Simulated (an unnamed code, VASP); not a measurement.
GaPH2: VASP beside the unnamed code

```
Ga P H
1.0
     3.72300    0.00000    0.00000
    -1.86150    3.22421    0.00000
     0.00000    0.00000   32.00000
Ga P H
1 1 2
Direct
  0.33333 0.66667 0.51208
  0.66667 0.33333 0.48826
  0.33333 0.66667 0.55946
  0.66667 0.33333 0.44499
```

Alike in both runs: task single point; functional PBE; dispersion D3(BJ); k mesh 9 × 9 × 1; occupations gaussian, width 0.02 eV; no spin polarisation.

|  | VASP | unnamed code |
| --- | --- | --- |
| version | VASP 6.6.1 | unnamed code |
| potentials or method | VASP PAW PBE potentials, release 64 (Ga_d, P, H), cutoff 400 eV | scalar-relativistic, plane waves, PAW |
| valence electrons in the cell | 20 | 20 |

The unnamed code gave:

| Quantity | Value |
| --- | --- |
| gap on the k mesh at the Fermi level (eV) | 2.90 |
| least direct gap on the mesh (eV) | 2.90 |
| rms of the force components (eV/Å) | 0.297 |

Question: What did VASP give for the same quantities?

Answer: gap on the k mesh at the Fermi level (eV): 2.90; least direct gap on the mesh (eV): 2.90; rms of the force components (eV/Å): 0.289.

Atom by atom the forces differ by 0.014 eV/Å (rms over components).

Cost of the runs:

|  | VASP | unnamed code |
| --- | --- | --- |
| wall time | not given | 6 s |
| run on | 1 core | 1 thread |
| processor | Intel Xeon 6975P-C (Granite Rapids) | Arm Neoverse V2 |
| launch command | `mpirun -np 1 vasp_std > vasp.out` | `dft run input.yaml --threads 1 --pin off --max-ram 3072MiB --backend cpu --events-out ev --progress --plain --runs-dir out` |

Each time is that of a single run on a host shared with other jobs, which can slow it. A time includes anything else that the run computed. The unnamed code was a development build. These times show the scale of the cost.
